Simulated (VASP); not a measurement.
Runs of VASP 6.6.1 on WS2. The structure is that of space group R3m (No. 160), or close to it. The cells are those of the table. 

```tsv
cell	gap on the mesh (eV)	pressure (GPa)	largest force (eV/Å)
a = 6.106 Å, angles 28.4°, 3 atoms	0.80	30.6	3.79
a = 6.132 Å, angles 29.8°, 3 atoms	(c)	5.7	1.98
a = 6.723 Å, angles 27.2°, 3 atoms	1.16	-11.5	1.69
a = 6.160 Å, angles 31.2°, 3 atoms	-	(b)	(a)
a = 6.402 Å, angles 27.1°, 3 atoms	1.10	16.0	1.71
```

Alike in all rows: task single point; level PBEsol+D3(BJ); potentials or basis VASP PAW PBE potentials, release 64 (W_sv, S); no spin polarisation; k mesh 12 × 12 × 12; cutoff (eV) 520; smearing gaussian 0.05 eV.

Problem. Estimate the missing entries.

Solution. (a) 0.68; (b) -9.7; (c) 0.44.

Caveats: the PAW data sets were made with another functional, which shifts forces and pressure a little; spin-orbit coupling is left out, which moves the levels of the heavy elements; pairwise dispersion overbinds metals, which lowers pressure and volume (some runs).

A k mesh can miss the band edges, and the runs leave out spin-orbit coupling on W.

Run times: 5 timed runs behind this (PBEsol+D3(BJ) single point; inputs of 3 atoms) took 6.8 to 14 min of wall time each (median 8.9 min), on one MPI rank of Intel Xeon Platinum 8259CL (Skylake/Cascade Lake). Launch command: `mpirun -np 1 vasp_std > vasp.out`. The hosts were shared, so the times are rough.
